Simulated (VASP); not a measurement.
Set up this calculation in VASP 6.6.1, as the native input.

- Task: relaxation of cell and atoms
- Functional: PBEsol
- Potentials or basis: VASP PAW PBE potentials, release 64 (Na_sv, H)
- Cutoff: 1130 eV
- k mesh: 8 × 8 × 6
- Occupations: fermi-dirac, width 0.03 eV
- Spin: no spin polarisation
- Dipole correction: no
- Further INCAR settings: ALGO = Normal; EDIFF = 1e-07; IBRION = 2; EDIFFG = -0.01; NSW = 100; ISIF = 3

The structure of NaH lies in POSCAR:

```
NaH
1.0
    1.6262494900     -4.6533189300      0.0000000000
    1.6262494900      4.6533189300      0.0000000000
    0.0000000000      0.0000000000      3.5918778100
Na H
2 2
Direct
    0.3868549800      0.6131450200      0.7500000000
    0.6131450200      0.3868549800      0.2500000000
    0.8565043900      0.1434956100      0.2500000000
    0.1434956100      0.8565043900      0.7500000000
```

These files were run (other wordings do the same):

INCAR

```
SYSTEM = NaH
PREC = Accurate
ENCUT = 1130
EDIFF = 1E-7
ISMEAR = -1
SIGMA = 0.03
LREAL = .False.
LASPH = .True.
NELM = 120
ALGO = Normal
ISIF = 3
LWAVE = .False.
LCHARG = .False.
GGA = PS
IBRION = 2
NSW = 100
EDIFFG = -0.01
GGA_COMPAT = .False.
NELMIN = 4
```

KPOINTS

```
Automatic mesh
0
Gamma
  8 8 6
  0 0 0
```

Potentials or basis: VASP PAW PBE potentials, release 64 (Na_sv, H).

Launch:

```sh
$ cat potpaw_PBE.64/Na_sv/POTCAR potpaw_PBE.64/H/POTCAR > POTCAR
$ mpirun -np 1 vasp_std > vasp.out
```

Results of the run:

| Property | Result |
| --- | --- |
| Relaxed volume | 14.12 Å³/atom |
| Relaxed cell | a = 5.452 Å, b = 5.452 Å, c = 3.400 Å, α = 90.00°, β = 90.00°, γ = 146.03° |
| Space group after relaxing (to 0.1 Å) | Cmcm (No. 63) |
| Energy gained by relaxing | 61.3 meV/atom |
| Ionic steps | 11 |
| Pressure after relaxing | 0.0 GPa |
| Largest force after relaxing | 0.005 eV/Å |
| Band gap on the k mesh | 3.09 eV (least direct gap 3.61 eV) |

Caveat: the PAW data sets were made with another functional, which shifts forces and pressure a little.

It took 16 min on 1 thread of AMD EPYC 9R45 96-Core Processor (Zen 5), with other jobs on the host, peak memory 0.42 GiB.
